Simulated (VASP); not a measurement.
Crystal: BN.

```
B N
1.0
     2.49134    0.00000    0.00000
    -1.24567    2.15756    0.00000
     0.00000    0.00000    4.00106
B N
2 2
Cartesian
  0.0000 0.0000 0.0000
  0.0000 0.0000 2.0005
  0.0000 1.4384 1.0003
  1.2457 0.7192 3.0008
```

Base run:

- Program: VASP 6.6.1
- Functional: r2SCAN
- Potentials or basis: VASP PAW PBE potentials, release 64 (B, N)
- Cutoff: 660 eV
- k mesh: 9 × 9 × 4, shifted
- Occupations: gaussian, width 0.01 eV
- Spin: no spin polarisation

Its results: band gap on the k mesh 2.44 eV (least direct gap 5.76 eV); pressure 0.4 GPa.

Question: After a change of settings the same cell gave: band gap on the k mesh 2.82 eV (least direct gap 5.63 eV); pressure 0.2 GPa. Which change was it?
A. k mesh from 9 × 9 × 4, shifted to 9 × 9 × 4, through Γ
B. k mesh from 9 × 9 × 4, shifted to 4 × 4 × 4, through Γ
C. k mesh from 9 × 9 × 4, shifted to 9 × 9 × 4, through Γ; occupations from gaussian, width 0.01 eV to methfessel-paxton, width 0.05 eV

Answer: B.

Caveats: some runs use coarse meshes; the PAW data sets were made with another functional, which shifts forces and pressure a little; a shifted mesh leaves out Γ, where band edges can lie (at least some runs).

Cost: 4 timed runs behind this (r2SCAN single point; inputs of 4 atoms) needed 27 to 83 s of wall time each, on one MPI rank of AMD EPYC (Zen 4) or Intel Xeon 8481C. Launch command: `mpirun -np 1 vasp_std > vasp.out`. The hosts were shared with other jobs.
